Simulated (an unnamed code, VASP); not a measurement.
H3CCl in VASP and in the unnamed code

```
H C Cl
1.0
    10.80000    0.00000    0.00000
     0.00000   11.40000    0.00000
     0.00000    0.00000   11.30000
H C Cl
3 1 1
Cartesian
  5.4000 6.8124 5.7664
  4.4985 5.6824 4.6974
  6.3015 5.6824 4.6974
  5.4000 5.8255 5.2987
  5.4000 4.5876 6.6026
```

Alike in both runs: task relaxation of the atoms; functional PBE; dispersion D3(BJ); k mesh 1 × 1 × 1; occupations gaussian, width 0.01 eV; no spin polarisation.

|  | VASP | unnamed code |
| --- | --- | --- |
| version | VASP 6.6.1 | unnamed code |
| potentials or method | VASP PAW PBE potentials, release 64 (H, C, Cl) | scalar-relativistic, plane waves, PAW |
| plane-wave cutoff (eV) | 520 | 420 |
| valence electrons in the cell | 14 | 14 |

|  | VASP | unnamed code | unnamed code less VASP |
| --- | --- | --- | --- |
| gap on the k mesh at the Fermi level, each at its own relaxed structure (eV) | 6.23 | 6.19 | -0.043 |

How long it took:

- unnamed code: 10 s of wall time on 2 threads of an Arm Neoverse V1, started by `dft run input.yaml --threads 2 --pin off --max-ram 5120MiB --backend cpu --events-out ev --progress --plain --runs-dir out`.

Each time is that of a single run on a shared host, so it is rough. The unnamed code's time covers its whole relaxation, of 5 steps. The unnamed code was a development build. These times show the scale of the cost.
